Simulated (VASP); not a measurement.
Here is a VASP 6.6.1 calculation.

INCAR

```
PREC = Accurate
ENCUT = 500
EDIFF = 1E-6
ISMEAR = 0
SIGMA = 0.15
LREAL = False
LASPH = True
NELM = 120
ALGO = Normal
ISIF = 2
LWAVE = False
LCHARG = False
GGA = PE
IVDW = 12
NBANDS = 31
GGA_COMPAT = False
```

Contents of KPOINTS:

```
Automatic mesh
0
Gamma
  10 8 6
```

File POSCAR:

```
PtSe2
1.0
   -3.7715031148      0.0000000000      0.0000000000
    0.0000000000      0.0000000000     -4.8219239346
    0.0000000000     -6.5324350157      0.0000000000
Pt Se
2 4
Direct
    0.0000000000      0.0000000000      0.0000000000
    0.5000000000      0.0000000000      0.5000000000
    0.5000000000      0.7344788903      0.1666666667
    0.0000000000      0.7344788903      0.6666666667
    0.0000000000      0.2655211097      0.3333333333
    0.5000000000      0.2655211097      0.8333333333
```

Potentials or basis: VASP PAW PBE potentials, release 64 (Pt, Se).

The run is started by

```bash
$ cat potpaw_PBE.64/Pt/POTCAR potpaw_PBE.64/Se/POTCAR > POTCAR
$ mpirun -np 1 vasp_std > vasp.out
```

(1) What does it give for the dispersion energy per atom?

(2) What does it give for the pressure?

(3) What does it give for the band gap on the k mesh?

## Answers

(1) -0.490 eV.

(2) 0.0 GPa.

(3) zero (bands 22 and 23 overlap by 0.63 eV).

Caveat: spin-orbit coupling is left out, which moves the levels of the heavy elements.

The PBE+D3(BJ) single point behind this (6 atoms in its input) took 6.5 min on one MPI rank of Intel Xeon 8259CL. The host was shared, so the time is rough.
